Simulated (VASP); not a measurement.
# CoSi2 in VASP: single point with PBE

Aim: the single point of CoSi2 with PBE.

Program: VASP 6.6.1. These are calculated values, not measurements. Logs are shortened: lines on timing, memory, paths and dates and some standing lists are left out, and cuts for length are marked.

### Step 1. The cell of the first run

The cell holds a slab with vacuum, 3 atoms: a = 3.617 Å, b = 3.617 Å, c = 19.820 Å, α = 90.00°, β = 90.00°, γ = 120.00°.

### Step 2. Single point, PBE

INCAR reads:

```
ALGO = Normal
DIPOL = 0.5 0.5 0.655
EDIFF = 1E-6
ENCUT = 520
GGA = PE
GGA_COMPAT = F
IDIPOL = 3
ISIF = 2
ISMEAR = 1
LASPH = T
LCHARG = T
LDIPOL = T
LELF = T
LREAL = F
LVACPOTAV = T
LVHAR = T
LWAVE = F
NBANDS = 16
NELM = 120
NELMDL = -8
PREC = Accurate
SIGMA = 0.1
```

KPOINTS reads:

```
k-points
0
Gamma
  12 12 1
```

POSCAR reads:

```
CoSi2
1.0
    3.6174700551      0.0000000000      0.0000000000
   -1.8087350275      3.1328209651      0.0000000000
    0.0000000000      0.0000000000     19.8199016770
Si Co
2 1
Direct
    0.0000000000      0.0000000000      0.6156135270
    0.3333333333      0.6666666667      0.6930055651
    0.6666666667      0.3333333333      0.6554711723
```

Potentials or basis: VASP PAW PBE potentials, release 64 (Si, Co).

Run with:

```bash
cat potpaw_PBE.64/Si/POTCAR potpaw_PBE.64/Co/POTCAR > POTCAR
mpirun -np 1 vasp_std > vasp.out
```

OUTCAR:

```text
EDIFF = 1E-6
   ENCUT = 520
   GGA = PE
   ISIF = 2
   ISMEAR = 1
   LASPH = T
   LREAL = F
   NELM = 120
   NELMDL = -8
   PREC = Accurate

 ion  position               nearest neighbor table
   1  0.000  0.000  0.616-   3 2.23   3 2.23   3 2.23   2 2.59   2 2.59   2 2.59
   2  0.333  0.667  0.693-   3 2.22   3 2.22   3 2.22   1 2.59   1 2.59   1 2.59
   3  0.667  0.333  0.655-   2 2.22   2 2.22   2 2.22   1 2.23   1 2.23   1 2.23

  LATTYP: Found a hexagonal cell.
 ALAT       =     3.6174700551
 C/A-ratio  =     5.4789400811

  Lattice vectors:

 A1 = (   3.6174700551,   0.0000000000,   0.0000000000)
 A2 = (  -1.8087350275,   3.1328209651,   0.0000000000)
 A3 = (   0.0000000000,   0.0000000000,  19.8199016770)

Analysis of symmetry for initial positions (statically):
=====================================================================
 Subroutine PRICEL returns:
 Original cell was already a primitive cell.

 Routine SETGRP: Setting up the symmetry group for a
 hexagonal supercell.

 Subroutine GETGRP returns: Found  6 space group operations
 (whereof  6 operations were pure point group operations)
 out of a pool of 24 trial point group operations.

The static configuration has the point symmetry C_3v.

Analysis of symmetry for dynamics (positions and initial velocities):
=====================================================================
 Subroutine PRICEL returns:
 Original cell was already a primitive cell.

 Routine SETGRP: Setting up the symmetry group for a
 hexagonal supercell.

 Subroutine GETGRP returns: Found  6 space group operations
 (whereof  6 operations were pure point group operations)
 out of a pool of 24 trial point group operations.

The dynamic configuration has the point symmetry C_3v.

 Subroutine INISYM returns: Found  6 space group operations
 (whereof  6 operations are pure point group operations),
 and found     1 'primitive' translations

----------------------------------------------------------------------------------------

                                     Primitive cell

  volume of cell :     224.6167

  direct lattice vectors                    reciprocal lattice vectors
     3.617470055  0.000000000  0.000000000     0.276436290  0.159600566  0.000000000
    -1.808735028  3.132820965  0.000000000     0.000000000  0.319201133  0.000000000
     0.000000000  0.000000000 19.819901677     0.000000000  0.000000000  0.050454337

  length of vectors
     3.617470055  3.617470055 19.819901677     0.319201133  0.319201133  0.050454337

  position of ions in fractional coordinates (direct lattice)
     0.000000000  0.000000000  0.615613527
     0.333333333  0.666666667  0.693005565
     0.666666667  0.333333333  0.655471172

  ion indices of the primitive-cell ions
   primitive index   ion index
                 1           1
                 2           2
                 3           3

----------------------------------------------------------------------------------------

 KPOINTS: k-points

Automatic generation of k-mesh.
 Grid dimensions read from file:
 generate k-points for:   12   12    1

 Generating k-lattice:

  Cartesian coordinates                     Fractional coordinates (reciprocal lattice)
     0.023036357  0.013300047  0.000000000     0.083333333  0.000000000  0.000000000
     0.000000000  0.026600094  0.000000000     0.000000000  0.083333333  0.000000000
     0.000000000  0.000000000  0.050454337     0.000000000  0.000000000  1.000000000

  Length of vectors
     0.026600094  0.026600094  0.050454337

  Shift w.r.t. Gamma in fractional coordinates (k-lattice)
     0.000000000  0.000000000  0.000000000

 Subroutine IBZKPT returns following result:
 ===========================================

 Found     19 irreducible k-points:

 Following reciprocal coordinates:
            Coordinates               Weight
  0.000000  0.000000  0.000000      1.000000
  0.083333  0.000000  0.000000      6.000000
  0.166667  0.000000  0.000000      6.000000
  0.250000  0.000000  0.000000      6.000000
  0.333333 -0.000000  0.000000      6.000000
  0.416667  0.000000  0.000000      6.000000
[... 11 lines left out ...]
  0.333333  0.250000  0.000000     12.000000
  0.333333  0.333333  0.000000      2.000000
   k-points           NKPTS =     19   k-points in BZ     NKDIM =     19   number of bands    NBANDS=     16
   number of dos      NEDOS =    301   number of ions     NIONS =      3
   total plane-waves  NPLWV = 117600
   dimension x,y,z NGX =    28 NGY =   28 NGZ =  150
   dimension x,y,z NGXF=    56 NGYF=   56 NGZF=  300
   ions per type =               2   1
   NGX,Y,Z   is equivalent  to a cutoff of  12.87, 12.87, 12.58 a.u.
   NGXF,Y,Z  is equivalent  to a cutoff of  25.74, 25.74, 25.16 a.u.
 SYSTEM =  unknown system
   PREC   = accura    normal or accurate (medium, high low for compatibility)
   ISTART =      0    job   : 0-new  1-cont  2-samecut
   ICHARG =      2    charge: 1-file 2-atom 10-const
   ISPIN  =      1    spin polarized calculation?
   LNONCOLLINEAR =      F non collinear calculations
   LSORBIT =      F    spin-orbit coupling
   LASPH  =      T    aspherical Exc in radial PAW
   ENCUT  =  520.0 eV  38.22 Ry    6.18 a.u.   6.73  6.73 36.85*2*pi/ulx,y,z
   NELM   =    120;   NELMIN=  2; NELMDL= -8     # of ELM steps
   EDIFF  = 0.1E-05   stopping-criterion for ELM
   LREAL  =      F    real-space projection
   EDIFFG = 0.1E-04   stopping-criterion for IOM
   NSW    =      0    number of steps for IOM
   IBRION =     -1    ionic relax: 0-MD 1-quasi-New 2-CG
   NFREE  =      0    steps in history (QN), initial steepest desc. (CG)
   ISIF   =      2    stress and relaxation
   ISYM   =      2    0-nonsym 1-usesym 2-fastsym
   POTIM  = 0.5000    time-step for ionic-motion
   TEBEG  =    0.0;   TEEND  =   0.0 temperature during run
   PSTRESS=    0.0 pullay stress
   NELECT =      17.0000    total number of electrons
   NUPDOWN=      -1.0000    fix difference up-down
   EMIN   =  10.00;   EMAX   =-10.00  energy-range for DOS
   EFERMI =   0.00;   METHOD = LEGACY
   ISMEAR =     1;   SIGMA  =   0.10  broadening in eV -4-tet -1-fermi 0-gaus
   EFERMI_NEDOS =   21; number of points for ismear=-14 and -15
   IALGO  =     38    algorithm
   IMIX   =      4    mixing-type and parameters
     AMIX     =   0.40;   BMIX     =  1.00
     AMIX_MAG =   1.60;   BMIX_MAG =  1.00
  volume/ion in A,a.u.               =      74.87       505.26
  Fermi-wavevector in a.u.,A,eV,Ry     =   0.692485  1.308607  6.524479  0.479536
  Thomas-Fermi vector in A             =   1.774431
   LORBIT       =      0    0 simple, 1 ext, 2 COOP (PROOUT), +10 PAW based schemes
   GGA     = PE    functional components
   LHFCALC =     F    Hartree Fock is set to
   AEXX    =    0.0000 exact exchange contribution
   IVDW    =     0    specifies the selected vdW correction
   LEPSILON=     F    determine dielectric tensor
   LRPA    =     F    only Hartree local field effects (RPA)
 non-spin polarized calculation
 Methfessel and Paxton  Order N= 1 SIGMA  =   0.10
  energy-cutoff  :      520.00
  volume of cell :      224.62
 maximum number of plane-waves:      6086
 NGX is ok and might be reduce to    28
   NGX = 13   NGY = 13   NGZ = 73

 dipolmoment           0.000000      0.000000     -0.000000 electrons x Angstroem

 number of electron      17.0000006 magnetization

 dipolmoment           0.000000      0.000000      0.005253 electrons x Angstroem

 Free energy of the ion-electron system (eV)
  ---------------------------------------------------
  ext. energy  EPLUGINS =         0.00000000
  ---------------------------------------------------
  free energy    TOTEN  =       -16.97618483 eV

  energy without entropy =      -16.97609350  energy(sigma->0) =      -16.97615438

 E-fermi :  -1.9392     XC(G=0):  -2.8878

 val. band max:       -2.0380970903   @ k =   0.3333   0.2500   0.0000
 cond. band min:      -1.9052172447   @ k =   0.2500   0.0833   0.0000
 fundamental gap:      0.1328798456
 Fermi energy:        -1.9392331561

 k-point     1 :       0.0000    0.0000    0.0000
  band No.  band energies     occupation
      1     -13.4845      2.00000
      2      -7.5446      2.00000
      3      -5.7430      2.00000
      4      -5.7430      2.00000
      5      -4.4746      2.00000
      6      -3.5357      2.00000
[... 8 lines left out ...]
     15       2.5304      0.00000
     16       3.1684      0.00000

 k-point     2 :       0.0833    0.0000    0.0000
  band No.  band energies     occupation
      1     -13.3808      2.00000
      2      -7.5286      2.00000
      3      -5.8163      2.00000
      4      -5.6878      2.00000
      5      -4.4204      2.00000
      6      -3.5546      2.00000
[... 8 lines left out ...]
     15       3.2313      0.00000
     16       3.4209      0.00000

 k-point     3 :       0.1667    0.0000    0.0000
  band No.  band energies     occupation
      1     -13.0726      2.00000
      2      -7.5308      2.00000
      3      -5.9860      2.00000
      4      -5.5242      2.00000
      5      -4.2701      2.00000
      6      -3.6048      2.00000
[... 8 lines left out ...]
     15       3.6858      0.00000
     16       3.7157      0.00000

 k-point     4 :       0.2500    0.0000    0.0000
  band No.  band energies     occupation
      1     -12.5691      2.00000
      2      -7.7183      2.00000
      3      -6.1064      2.00000
      4      -5.2599      2.00000
      5      -4.0676      2.00000
      6      -3.6676      2.00000
[... 8 lines left out ...]
     15       3.9692      0.00000
     16       4.0137      0.00000
[... 229 lines left out ...]
 k-point    17 :       0.2500    0.2500    0.0000
  band No.  band energies     occupation
      1     -10.9027      2.00000
      2      -8.7151      2.00000
      3      -5.8544      2.00000
      4      -5.6433      2.00000
      5      -4.7507      2.00000
      6      -3.7625      2.00000
[... 8 lines left out ...]
     15       5.1397      0.00000
     16       5.4560      0.00000

 k-point    18 :       0.3333    0.2500    0.0000
  band No.  band energies     occupation
      1     -10.1570      2.00000
      2      -9.2495      2.00000
      3      -6.4039      2.00000
      4      -5.4152      2.00000
      5      -4.8885      2.00000
      6      -3.6805      2.00000
[... 8 lines left out ...]
     15       5.7009      0.00000
     16       5.8124      0.00000

 k-point    19 :       0.3333    0.3333    0.0000
  band No.  band energies     occupation
      1      -9.5995      2.00000
      2      -9.5984      2.00000
      3      -6.7646      2.00000
      4      -5.1963      2.00000
      5      -5.1479      2.00000
      6      -3.5544      2.00000
[... 8 lines left out ...]
     15       6.8954      0.00000
     16       6.9094      0.00000

------------------------ aborting loop because EDIFF is reached ----------------------------------------

  FORCE on cell =-STRESS in cart. coord.  units (eV):
  Direction    XX          YY          ZZ          XY          YZ          ZX
  --------------------------------------------------------------------------------------
  -------------------------------------------------------------------------------------
  Total        2.5855114      2.5855114     -0.5913904      0.0000000      0.0000000      0.0000000
  in kB       18.4422974     18.4422974     -4.2183521      0.0000000      0.0000000      0.0000000
  external PRESSURE =      10.8887476 kB  Pullay stress =       0.0000000 kB

 VOLUME and BASIS-vectors are now :
 -----------------------------------------------------------------------------
  energy-cutoff  :      520.00
  volume of cell :      224.62
      direct lattice vectors                 reciprocal lattice vectors
     3.617470055  0.000000000  0.000000000     0.276436290  0.159600566  0.000000000
    -1.808735028  3.132820965  0.000000000     0.000000000  0.319201133  0.000000000
     0.000000000  0.000000000 19.819901677     0.000000000  0.000000000  0.050454337

 POSITION                                       TOTAL-FORCE (eV/Angst)
 -----------------------------------------------------------------------------------
      0.00000      0.00000     12.20140         0.000000     -0.000000      0.501373
     -0.00000      2.08855     13.73530        -0.000000      0.000000     -0.254523
      1.80874      1.04427     12.99137         0.000000     -0.000000     -0.246850
 -----------------------------------------------------------------------------------
    total drift:                               -0.000000      0.000000     -0.000527

  FREE ENERGIE OF THE ION-ELECTRON SYSTEM (eV)
  ---------------------------------------------------
  free  energy   TOTEN  =       -16.9761848252 eV

  energy  without entropy=      -16.9760934993  energy(sigma->0) =      -16.97615438

 vacuum level on the upper side and lower side of the slab         2.513         2.429
```

Run time: 2.7 min. Hardware: 1 thread of Intel Xeon 8481C, shared host; peak memory 0.33 GiB.

What came out:

| Quantity | Value |
| --- | --- |
| Free energy | -16.9762 eV |
| Largest force | 0.501 eV/Å |
| Band gap on the k mesh | zero (an odd number of electrons rules out a gap without spin polarisation) |

Forces in eV/Å, atoms in the order of the input:
```
Si   0.000  0.000  0.501
Si   0.000  0.000 -0.255
Co   0.000  0.000 -0.247
```

Caveat: an odd number of electrons without spin polarisation forces a metal; a magnetic or distorted state may lie lower. Spin polarisation is off, so any magnetic state and its effect on volume and gap are missing.

The gap in the log of VASP goes by the Fermi energy; the results here count the filled bands.